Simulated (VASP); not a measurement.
# CsSi2 (I4_1/amd) in VASP: single point with PBE

Aim: the single point of CsSi2 with PBE.

All numbers are computed with VASP 6.6.1; they aren't measurements. Logs are shortened: lines on timing, memory, paths and dates and some standing lists are left out, and cuts for length are marked.

**1. The cell of the first run**

It takes space group I4_1/amd (No. 141, tetragonal). Conventional cell: a = 4.338 Å, b = 4.338 Å, c = 15.017 Å, α = 90.00°, β = 90.00°, γ = 90.00°. Within 4.4 Å of Cs (site symmetry -4m2) lie 12 Si at 3.31 to 3.32 Å and 8 Cs at 4.34 Å. Si (site symmetry 2mm) has 3 Si at 2.49 to 2.51 Å and 6 Cs at 3.31 to 3.32 Å within 3.4 Å.

**2. Single point, PBE**

Input file INCAR:

```
SYSTEM = CsSi2
PREC = Accurate
ENCUT = 500
EDIFF = 1E-6
ISMEAR = 0
SIGMA = 0.0324
LREAL = .False.
LASPH = .True.
NELM = 120
ALGO = Normal
ISIF = 2
LWAVE = .False.
LCHARG = .False.
GGA = PE
NBANDS = 26
GGA_COMPAT = .False.
```

Input file KPOINTS:

```
Automatic mesh
0
Gamma
  8 8 8
  0 0 0
```

Input file POSCAR:

```
CsSi2
1.0
    0.0000000000      4.3376850000      0.0000000000
    4.3376850000      0.0000000000      0.0000000000
    2.1688420000      2.1688420000     -7.5085840000
Cs Si
2 4
Direct
    0.0000000000      0.0000000000      0.0000000000
    0.7500000000      0.2500000000      0.5000000000
    0.4170000000      0.4170000000      0.1660000000
    0.1670000000      0.6670000000      0.6660000000
    0.3330000000      0.8330000000      0.3340000000
    0.5830000000      0.5830000000      0.8340000000
```

Potentials or basis: VASP PAW PBE potentials, release 64 (Cs_sv, Si).

On the command line:

```bash
cat potpaw_PBE.64/Cs_sv/POTCAR potpaw_PBE.64/Si/POTCAR > POTCAR
mpirun -np 1 vasp_std > vasp.out
```

OUTCAR:

```text
SYSTEM = CsSi2
   PREC = Accurate
   ENCUT = 500
   EDIFF = 1E-6
   ISMEAR = 0
   LREAL = .False.
   LASPH = .True.
   NELM = 120
   ISIF = 2
   GGA = PE

 ion  position               nearest neighbor table
   1  0.000  0.000  0.000-
   2  0.750  0.250  0.500-
   3  0.417  0.417  0.166-   6 2.49   5 2.51   5 2.51
   4  0.167  0.667  0.666-   5 2.49   6 2.51   6 2.51
   5  0.333  0.833  0.334-   4 2.49   3 2.51   3 2.51
   6  0.583  0.583  0.834-   3 2.49   4 2.51   4 2.51

  LATTYP: Found a body centered tetragonal cell.
 ALAT       =     4.3376850000
 C/A-ratio  =     3.4620236370

  Lattice vectors:

 A1 = (  -2.1688420000,   2.1688430000,   7.5085840000)
 A2 = (   2.1688430000,  -2.1688420000,   7.5085840000)
 A3 = (   2.1688420000,   2.1688420000,  -7.5085840000)

Analysis of symmetry for initial positions (statically):
=====================================================================
 Subroutine PRICEL returns:
 Original cell was already a primitive cell.

 Routine SETGRP: Setting up the symmetry group for a
 body centered tetragonal supercell.

 Subroutine GETGRP returns: Found 16 space group operations
 (whereof  8 operations were pure point group operations)
 out of a pool of 16 trial point group operations.

The static configuration has the point symmetry D_2d.
 The point group associated with its full space group is D_4h.

Analysis of symmetry for dynamics (positions and initial velocities):
=====================================================================
 Subroutine PRICEL returns:
 Original cell was already a primitive cell.

 Routine SETGRP: Setting up the symmetry group for a
 body centered tetragonal supercell.

 Subroutine GETGRP returns: Found 16 space group operations
 (whereof  8 operations were pure point group operations)
 out of a pool of 16 trial point group operations.

The dynamic configuration has the point symmetry D_2d.
 The point group associated with its full space group is D_4h.

 Subroutine INISYM returns: Found 16 space group operations
 (whereof  8 operations are pure point group operations),
 and found     1 'primitive' translations

----------------------------------------------------------------------------------------

                                     Primitive cell

  volume of cell :     141.2778

[... 95 lines left out ...]
   NELM   =    120;   NELMIN=  2; NELMDL= -5     # of ELM steps
   EDIFF  = 0.1E-05   stopping-criterion for ELM
   LREAL  =      F    real-space projection
   EDIFFG = 0.1E-04   stopping-criterion for IOM
   NSW    =      0    number of steps for IOM
   IBRION =     -1    ionic relax: 0-MD 1-quasi-New 2-CG
   NFREE  =      0    steps in history (QN), initial steepest desc. (CG)
   ISIF   =      2    stress and relaxation
   ISYM   =      2    0-nonsym 1-usesym 2-fastsym
   POTIM  = 0.5000    time-step for ionic-motion
   TEBEG  =    0.0;   TEEND  =   0.0 temperature during run
   PSTRESS=    0.0 pullay stress
   NELECT =      34.0000    total number of electrons
   NUPDOWN=      -1.0000    fix difference up-down
   EMIN   =  10.00;   EMAX   =-10.00  energy-range for DOS
   EFERMI =   0.00;   METHOD = LEGACY
   ISMEAR =     0;   SIGMA  =   0.03  broadening in eV -4-tet -1-fermi 0-gaus
   EFERMI_NEDOS =   21; number of points for ismear=-14 and -15
   IALGO  =     38    algorithm
   IMIX   =      4    mixing-type and parameters
     AMIX     =   0.40;   BMIX     =  1.00
     AMIX_MAG =   1.60;   BMIX_MAG =  1.00
  volume/ion in A,a.u.               =      23.55       158.90
  Fermi-wavevector in a.u.,A,eV,Ry     =   1.018302  1.924311 14.108401  1.036938
  Thomas-Fermi vector in A             =   2.151752
   LORBIT       =      0    0 simple, 1 ext, 2 COOP (PROOUT), +10 PAW based schemes
   GGA     = PE    functional components
   LHFCALC =     F    Hartree Fock is set to
   AEXX    =    0.0000 exact exchange contribution
   IVDW    =     0    specifies the selected vdW correction
   LEPSILON=     F    determine dielectric tensor
   LRPA    =     F    only Hartree local field effects (RPA)
 non-spin polarized calculation
 Gauss-broadening in eV      SIGMA  =   0.03
  energy-cutoff  :      500.00
  volume of cell :      141.28
 maximum number of plane-waves:      3608
   NGX = 15   NGY = 15   NGZ = 29

 number of electron      33.9999996 magnetization

 Free energy of the ion-electron system (eV)
  ---------------------------------------------------
  ext. energy  EPLUGINS =         0.00000000
  ---------------------------------------------------
  free energy    TOTEN  =       -18.93564707 eV

  energy without entropy =      -18.93166652  energy(sigma->0) =      -18.93365680

 E-fermi :   5.3334     XC(G=0):  -9.8793

 val. band max:        5.3332612765   @ k =  -0.1250   0.3750   0.1250
 cond. band min:       5.3438960038   @ k =   0.3750   0.2500   0.0000
 fundamental gap:      0.0106347273
 Fermi energy:         5.3334280040

 k-point     1 :       0.0000    0.0000    0.0000
  band No.  band energies     occupation
      1     -16.0899      2.00000
      2     -15.9576      2.00000
      3      -5.2421      2.00000
      4      -4.6803      2.00000
      5      -3.0379      2.00000
      6      -3.0379      2.00000
[... 685 lines left out ...]
     25      10.1133      0.00000
     26      11.1782      0.00000

 [... further k-points ...]

------------------------ aborting loop because EDIFF is reached ----------------------------------------

  FORCE on cell =-STRESS in cart. coord.  units (eV):
  Direction    XX          YY          ZZ          XY          YZ          ZX
  --------------------------------------------------------------------------------------
  -------------------------------------------------------------------------------------
  Total       10.3996306     10.3996306      2.6185458      0.0000000      0.0000002      0.0000002
  in kB      117.9381820    117.9381820     29.6959141      0.0000000      0.0000020      0.0000020
  external PRESSURE =      88.5240927 kB  Pullay stress =       0.0000000 kB

 VOLUME and BASIS-vectors are now :
 -----------------------------------------------------------------------------
  energy-cutoff  :      500.00
  volume of cell :      141.28
      direct lattice vectors                 reciprocal lattice vectors
     0.000000000  4.337685000  0.000000000     0.000000000  0.230537718  0.066590436
     4.337685000  0.000000000  0.000000000     0.230537718  0.000000000  0.066590436
     2.168842000  2.168842000 -7.508584000     0.000000000  0.000000000 -0.133180903

 POSITION                                       TOTAL-FORCE (eV/Angst)
 -----------------------------------------------------------------------------------
      0.00000      0.00000      0.00000        -0.000000     -0.000000     -0.000000
      2.16884      4.33768     -3.75429         0.000000      0.000000     -0.000000
      2.16884      2.16884     -1.24642         0.000000      0.000000      0.160936
      4.33768      2.16884     -5.00072         0.000000      0.000000      0.160936
      4.33768      2.16884     -2.50787        -0.000000     -0.000000     -0.160936
      4.33768      4.33768     -6.26216        -0.000000     -0.000000     -0.160936
 -----------------------------------------------------------------------------------
    total drift:                               -0.000000     -0.000000     -0.000000

  FREE ENERGIE OF THE ION-ELECTRON SYSTEM (eV)
  ---------------------------------------------------
  free  energy   TOTEN  =       -18.9356470707 eV

  energy  without entropy=      -18.9316665235  energy(sigma->0) =      -18.93365680
```

It took 4.3 min on 1 thread of Intel Xeon 8481C, shared host; peak memory 0.33 GiB.

What came out:

```yaml
Free_energy: -18.9356 eV
Pressure: 8.9 GPa
Largest_force: 0.161 eV/Å
Band_gap_on_the_k_mesh: zero (bands 17 and 18 overlap by 0.76 eV)
```

Forces in eV/Å, atoms in the order of the input:
```
Cs   0.000  0.000  0.000
Cs   0.000  0.000  0.000
Si   0.000  0.000  0.161
Si   0.000  0.000  0.161
Si   0.000  0.000 -0.161
Si   0.000  0.000 -0.161
```

Caveat: the stress differs along the axes, from 3 to 12 GPa; spin-orbit coupling is left out, which moves the levels of the heavy elements.
